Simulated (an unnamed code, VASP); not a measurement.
**Cs2Br: VASP beside the unnamed code**

```
Cs Br
1.0
     0.00000    4.54649    4.54649
     4.54649    0.00000    4.54649
     4.54649    4.54649    0.00000
Cs Br
2 1
Direct
  0.75000 0.75000 0.75000
  0.25000 0.25000 0.25000
  0.00000 0.00000 0.00000
```

Change from the starting cell: ordered vacancies on the anion sites of caesium chloride (Fm-3m, No. 225).

Alike in both runs: functional PBE; k mesh 10 × 10 × 10; occupations gaussian, width 0.1 eV; no spin polarisation.

The unnamed code relaxed the structure, and its values are those at the end. VASP's run is a single point on that final structure, the one shown.

```csv
,VASP,unnamed code
version,VASP 6.6.1,unnamed code
potentials or method,"VASP PAW PBE potentials, release 64 (Cs_sv, Br)","scalar-relativistic, plane waves, PAW"
plane-wave cutoff (eV),520,420
valence electrons in the cell,25,25
```

|  | VASP | unnamed code | unnamed code less VASP |
| --- | --- | --- | --- |
| gap on the k mesh at the Fermi level (eV) | none | none | - |
| pressure (GPa) | 0.0 | 0.0 | 0.00 |

A gap of «none» marks a metal or a gap that the smearing closes.

Spin-orbit coupling is off throughout.

Run times:

|  | VASP | unnamed code |
| --- | --- | --- |
| wall time | not given | 17 s |
| run on | 1 core | 1 thread |
| processor | AMD EPYC 9R45 (Zen 5) | Arm Neoverse V2 |
| launch command | `mpirun -np 1 vasp_std > vasp.out` | `dft run input.yaml --threads 1 --pin off --max-ram 2048MiB --backend cpu --events-out ev --progress --plain --runs-dir out` |

Each time is that of a single run on a host shared with other jobs, which can slow it. The unnamed code's time covers its whole relaxation, of 2 steps. The unnamed code was a development build.
